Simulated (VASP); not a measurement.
# Ir (Fm-3m) in VASP: further runs, part 2 of 2

VASP 6.6.1. The steps go on from the part before.

## Step 4: Single point, PBEsol (13.88 Å³/atom)

This run uses another cell than the first one, of 13.88 Å³/atom.

The input, INCAR:

```
SYSTEM = Ir
ALGO = Normal
EDIFF = 1E-6
ENCUT = 500
GGA = PS
GGA_COMPAT = .False.
ISIF = 2
ISMEAR = 0
LASPH = .True.
LCHARG = .False.
LREAL = .False.
LWAVE = .False.
NBANDS = 10
NELM = 120
PREC = Accurate
SIGMA = 0.05
```

The input, KPOINTS:

```
k-points
0
Gamma
  18 18 18
  0 0 0
```

The input, POSCAR:

```
Ir
1.0
    0.0000000000      1.9072212785      1.9072212785
    1.9072212785      0.0000000000      1.9072212785
    1.9072212785      1.9072212785      0.0000000000
Ir
1
Direct
    0.0000000000      0.0000000000      0.0000000000
```

Potentials or basis: VASP PAW PBE potentials, release 64 (Ir).

On the command line:

```bash
> cat potpaw_PBE.64/Ir/POTCAR > POTCAR
> mpirun -np 1 vasp_std > vasp.out
```

OUTCAR:

```text
SYSTEM = Ir
   EDIFF = 1E-6
   ENCUT = 500
   GGA = PS
   ISIF = 2
   ISMEAR = 0
   LASPH = .True.
   LREAL = .False.
   NELM = 120
   PREC = Accurate

 ion  position               nearest neighbor table
   1  0.000  0.000  0.000-

  LATTYP: Found a face centered cubic cell.
 ALAT       =     3.8144425570

  Lattice vectors:

 A1 = (   0.0000000000,   1.9072212785,   1.9072212785)
 A2 = (   1.9072212785,   0.0000000000,   1.9072212785)
 A3 = (   1.9072212785,   1.9072212785,   0.0000000000)

Analysis of symmetry for initial positions (statically):
=====================================================================
 Subroutine PRICEL returns:
 Original cell was already a primitive cell.

 Routine SETGRP: Setting up the symmetry group for a
 face centered cubic supercell.

 Subroutine GETGRP returns: Found 48 space group operations
 (whereof 48 operations were pure point group operations)
 out of a pool of 48 trial point group operations.

The static configuration has the point symmetry O_h .

Analysis of symmetry for dynamics (positions and initial velocities):
=====================================================================
 Subroutine PRICEL returns:
 Original cell was already a primitive cell.

 Routine SETGRP: Setting up the symmetry group for a
 face centered cubic supercell.

 Subroutine GETGRP returns: Found 48 space group operations
 (whereof 48 operations were pure point group operations)
 out of a pool of 48 trial point group operations.

The dynamic configuration has the point symmetry O_h .

 Subroutine INISYM returns: Found 48 space group operations
 (whereof 48 operations are pure point group operations),
 and found     1 'primitive' translations

----------------------------------------------------------------------------------------

                                     Primitive cell

  volume of cell :      13.8750

  direct lattice vectors                    reciprocal lattice vectors
     0.000000000  1.907221279  1.907221279    -0.262161505  0.262161505  0.262161505
     1.907221279  0.000000000  1.907221279     0.262161505 -0.262161505  0.262161505
     1.907221279  1.907221279  0.000000000     0.262161505  0.262161505 -0.262161505

  length of vectors
     2.697218199  2.697218199  2.697218199     0.454077046  0.454077046  0.454077046

  position of ions in fractional coordinates (direct lattice)
     0.000000000  0.000000000  0.000000000

  ion indices of the primitive-cell ions
   primitive index   ion index
                 1           1

----------------------------------------------------------------------------------------

 KPOINTS: k-points

Automatic generation of k-mesh.
 Grid dimensions read from file:
 generate k-points for:   18   18   18

 Generating k-lattice:

  Cartesian coordinates                     Fractional coordinates (reciprocal lattice)
    -0.014564528  0.014564528  0.014564528     0.055555556  0.000000000  0.000000000
     0.014564528 -0.014564528  0.014564528     0.000000000  0.055555556  0.000000000
     0.014564528  0.014564528 -0.014564528     0.000000000  0.000000000  0.055555556

  Length of vectors
     0.025226503  0.025226503  0.025226503

  Shift w.r.t. Gamma in fractional coordinates (k-lattice)
     0.000000000  0.000000000  0.000000000

 Subroutine IBZKPT returns following result:
 ===========================================

 Found    195 irreducible k-points:

 Following reciprocal coordinates:
            Coordinates               Weight
  0.000000  0.000000  0.000000      1.000000
  0.055556  0.000000  0.000000      8.000000
  0.111111  0.000000  0.000000      8.000000
  0.166667  0.000000  0.000000      8.000000
  0.222222  0.000000  0.000000      8.000000
  0.277778  0.000000  0.000000      8.000000
[... 16 lines left out ...]
 -0.277778  0.055556  0.000000     24.000000
 -0.222222  0.055556  0.000000     24.000000
 [... further k-points ...]
   k-points           NKPTS =    195   k-points in BZ     NKDIM =    195   number of bands    NBANDS=     10
   number of dos      NEDOS =    301   number of ions     NIONS =      1
   total plane-waves  NPLWV =   8000
   dimension x,y,z NGX =    20 NGY =   20 NGZ =   20
   dimension x,y,z NGXF=    40 NGYF=   40 NGZF=   40
   ions per type =               1
   NGX,Y,Z   is equivalent  to a cutoff of  12.33, 12.33, 12.33 a.u.
   NGXF,Y,Z  is equivalent  to a cutoff of  24.65, 24.65, 24.65 a.u.
 SYSTEM =  Ir
   PREC   = accura    normal or accurate (medium, high low for compatibility)
   ISTART =      0    job   : 0-new  1-cont  2-samecut
   ICHARG =      2    charge: 1-file 2-atom 10-const
   ISPIN  =      1    spin polarized calculation?
   LNONCOLLINEAR =      F non collinear calculations
   LSORBIT =      F    spin-orbit coupling
   LASPH  =      T    aspherical Exc in radial PAW
   ENCUT  =  500.0 eV  36.75 Ry    6.06 a.u.   4.92  4.92  4.92*2*pi/ulx,y,z
   NELM   =    120;   NELMIN=  2; NELMDL= -5     # of ELM steps
   EDIFF  = 0.1E-05   stopping-criterion for ELM
   LREAL  =      F    real-space projection
   EDIFFG = 0.1E-04   stopping-criterion for IOM
   NSW    =      0    number of steps for IOM
   IBRION =     -1    ionic relax: 0-MD 1-quasi-New 2-CG
   NFREE  =      0    steps in history (QN), initial steepest desc. (CG)
   ISIF   =      2    stress and relaxation
   ISYM   =      2    0-nonsym 1-usesym 2-fastsym
   POTIM  = 0.5000    time-step for ionic-motion
   TEBEG  =    0.0;   TEEND  =   0.0 temperature during run
   PSTRESS=    0.0 pullay stress
   NELECT =       9.0000    total number of electrons
   NUPDOWN=      -1.0000    fix difference up-down
   EMIN   =  10.00;   EMAX   =-10.00  energy-range for DOS
   EFERMI =   0.00;   METHOD = LEGACY
   ISMEAR =     0;   SIGMA  =   0.05  broadening in eV -4-tet -1-fermi 0-gaus
   EFERMI_NEDOS =   21; number of points for ismear=-14 and -15
   IALGO  =     38    algorithm
   IMIX   =      4    mixing-type and parameters
     AMIX     =   0.40;   BMIX     =  1.00
     AMIX_MAG =   1.60;   BMIX_MAG =  1.00
  volume/ion in A,a.u.               =      13.88        93.63
  Fermi-wavevector in a.u.,A,eV,Ry     =   1.417135  2.677997 27.324198  2.008272
  Thomas-Fermi vector in A             =   2.538397
   LORBIT       =      0    0 simple, 1 ext, 2 COOP (PROOUT), +10 PAW based schemes
   GGA     = PS    functional components
   LHFCALC =     F    Hartree Fock is set to
   AEXX    =    0.0000 exact exchange contribution
   IVDW    =     0    specifies the selected vdW correction
   LEPSILON=     F    determine dielectric tensor
   LRPA    =     F    only Hartree local field effects (RPA)
 non-spin polarized calculation
 Gauss-broadening in eV      SIGMA  =   0.05
  energy-cutoff  :      500.00
  volume of cell :       13.88
 maximum number of plane-waves:       366
   NGX =  9   NGY =  9   NGZ =  9

 number of electron       9.0000001 magnetization

 Free energy of the ion-electron system (eV)
  ---------------------------------------------------
  ext. energy  EPLUGINS =         0.00000000
  ---------------------------------------------------
  free energy    TOTEN  =        -9.81751492 eV

  energy without entropy =       -9.81619435  energy(sigma->0) =       -9.81685464

 E-fermi :  10.6280     XC(G=0): -14.2158

 val. band max:       10.6188798271   @ k =   0.5000   0.2222   0.1111
 cond. band min:      10.6377040928   @ k =   0.3333   0.1111   0.0556
 fundamental gap:      0.0188242657
 Fermi energy:        10.6279772928

 k-point     1 :       0.0000    0.0000    0.0000
  band No.  band energies     occupation
      1      -0.8154      2.00000
      2       6.5665      2.00000
      3       6.5665      2.00000
      4       6.5665      2.00000
      5       9.3676      2.00000
      6       9.3676      2.00000
      7      24.8654      0.00000
      8      30.5567      0.00000
      9      30.5567      0.00000
     10      30.5567      0.00000

 k-point     2 :       0.0556    0.0000    0.0000
  band No.  band energies     occupation
      1      -0.6748      2.00000
      2       6.4895      2.00000
      3       6.6285      2.00000
      4       6.6285      2.00000
      5       9.3265      2.00000
      6       9.3265      2.00000
      7      25.1120      0.00000
      8      29.7991      0.00000
      9      30.7904      0.00000
     10      30.7904      0.00000
[... 274 lines left out ...]
 k-point    24 :      -0.2222    0.0556    0.0000
  band No.  band energies     occupation
      1       1.4398      2.00000
      2       5.8760      2.00000
      3       7.0391      2.00000
      4       7.1344      2.00000
      5       9.0569      2.00000
      6       9.9498      2.00000
      7      24.7996      0.00000
      8      27.6504      0.00000
      9      32.8385      0.00000
     10      34.0651      0.00000

 [... further k-points ...]
[... 5 lines left out ...]
  --------------------------------------------------------------------------------------
  -------------------------------------------------------------------------------------
  Total        0.5180213      0.5180213      0.5180213     -0.0000000     -0.0000000      0.0000000
  in kB       59.8170436     59.8170436     59.8170436     -0.0000000     -0.0000000      0.0000000
  external PRESSURE =      59.8170436 kB  Pullay stress =       0.0000000 kB

 VOLUME and BASIS-vectors are now :
 -----------------------------------------------------------------------------
  energy-cutoff  :      500.00
  volume of cell :       13.88
      direct lattice vectors                 reciprocal lattice vectors
     0.000000000  1.907221279  1.907221279    -0.262161505  0.262161505  0.262161505
     1.907221279  0.000000000  1.907221279     0.262161505 -0.262161505  0.262161505
     1.907221279  1.907221279  0.000000000     0.262161505  0.262161505 -0.262161505

 POSITION                                       TOTAL-FORCE (eV/Angst)
 -----------------------------------------------------------------------------------
      0.00000      0.00000      0.00000        -0.000000      0.000000     -0.000000
 -----------------------------------------------------------------------------------
    total drift:                                0.000000      0.000000      0.000000

  FREE ENERGIE OF THE ION-ELECTRON SYSTEM (eV)
  ---------------------------------------------------
  free  energy   TOTEN  =        -9.8175149172 eV

  energy  without entropy=       -9.8161943529  energy(sigma->0) =       -9.81685464
```

OSZICAR:

```text
N       E                     dE             d eps       ncg     rms          rms(c)
DAV:   1     0.457939705169E+02    0.45794E+02   -0.42911E+03  3964   0.796E+02
DAV:   2    -0.958864332674E+01   -0.55383E+02   -0.52578E+02  4022   0.194E+02
DAV:   3    -0.104325807304E+02   -0.84394E+00   -0.84189E+00  4564   0.291E+01
DAV:   4    -0.104402475086E+02   -0.76668E-02   -0.76655E-02  4438   0.256E+00
DAV:   5    -0.104403966688E+02   -0.14916E-03   -0.14916E-03  4462   0.346E-01    0.166E+01
DAV:   6    -0.992204848516E+01    0.51835E+00   -0.88566E-01  4394   0.115E+01    0.666E+00
DAV:   7    -0.982475865266E+01    0.97290E-01   -0.27772E-01  4634   0.585E+00    0.147E+00
DAV:   8    -0.982180789523E+01    0.29508E-02   -0.19967E-03  4184   0.460E-01    0.110E+00
DAV:   9    -0.981751902517E+01    0.42889E-02   -0.22306E-03  4284   0.682E-01    0.300E-02
DAV:  10    -0.981751310114E+01    0.59240E-05   -0.12221E-05  5658   0.345E-02    0.135E-02
DAV:  11    -0.981751490638E+01   -0.18052E-05   -0.10777E-06  3540   0.641E-03    0.105E-03
DAV:  12    -0.981751491718E+01   -0.10800E-07   -0.25934E-08  2072   0.176E-03
   1 F= -.98175149E+01 E0= -.98168546E+01  d E =-.132056E-02
```

It took 14 s on 1 thread of Intel Xeon 8481C, shared host; peak memory 0.15 GiB.

What came out:

```yaml
Free_energy: -9.8175 eV
Pressure: 6.0 GPa
Band_gap_on_the_k_mesh: zero (an odd number of electrons rules out a gap without spin polarisation)
```

Caveat: the cell stands under pressure; the PAW data sets were made with another functional, which shifts forces and pressure a little; spin-orbit coupling is left out, which moves the levels of the heavy elements.

## Step 5: Summary

| cell | gap on the mesh (eV) | pressure (GPa) |
| --- | --- | --- |
| a = 2.708 Å, angles 60.0°, 1 atom | none | 1.0 |
| a = 2.715 Å, angles 60.0°, 1 atom | none | -2.0 |
| a = 2.697 Å, angles 60.0°, 1 atom | none | 6.0 |

Alike in all rows: task single point; level PBEsol; potentials or basis VASP PAW PBE potentials, release 64 (Ir); no spin polarisation; k mesh 18 × 18 × 18; cutoff (eV) 500; smearing gaussian 0.05 eV.

Caveats: the PAW data sets were made with another functional, which shifts forces and pressure a little; spin-orbit coupling is left out, which moves the levels of the heavy elements; the cell stands under pressure (at least some runs).

Absolute energies hang on the potentials; compare differences alone.
